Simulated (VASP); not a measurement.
Write the native input for VASP 6.6.1 that does the following.

* Task: single point
* Functional: PBE
* Potentials or basis: VASP PAW PBE potentials, release 64 (W_sv, C)
* Cutoff: 520 eV
* k mesh: 21 × 21 × 20
* Occupations: gaussian, width 0.1 eV
* Spin: no spin polarisation
* Dipole correction: no
* Further INCAR settings: ALGO = Normal; EDIFF = 1e-06; NBANDS = 16

The structure of WC lies in POSCAR:

```
WC
1.0
    2.9221726837      0.0000000000      0.0000000000
   -1.4610863418      2.5306757783      0.0000000000
    0.0000000000      0.0000000000      2.8465726897
W C
1 1
Direct
    0.0000000000      0.0000000000      0.0000000000
    0.6666666667      0.3333333333      0.5000000000
```

One way to write it, as run:

INCAR

```
PREC = Accurate
ENCUT = 520
EDIFF = 1E-6
ISMEAR = 0
SIGMA = 0.1
LREAL = False
LASPH = True
NELM = 100
ALGO = Normal
ISIF = 2
LWAVE = False
LCHARG = True
GGA = PE
LELF = True
LVHAR = True
NBANDS = 16
```

KPOINTS

```
Automatic mesh
0
Gamma
  21 21 20
```

Potentials or basis: VASP PAW PBE potentials, release 64 (W_sv, C).

Command:

```bash
$ cat potpaw_PBE.64/W_sv/POTCAR potpaw_PBE.64/C/POTCAR > POTCAR
$ mpirun -np 1 vasp_std > vasp.out
```

Results of the run:

* Pressure: 1.1 GPa
* Band gap on the k mesh: zero (band 9 reaches 11.56 eV, above the bottom of band 10 at 10.31 eV)

Caveat: spin-orbit coupling is left out, which moves the levels of the heavy elements.

Wall time 52 s on 1 thread of Intel(R) Xeon(R) Platinum 8488C (Sapphire Rapids), on a shared host, peak memory 0.28 GiB.
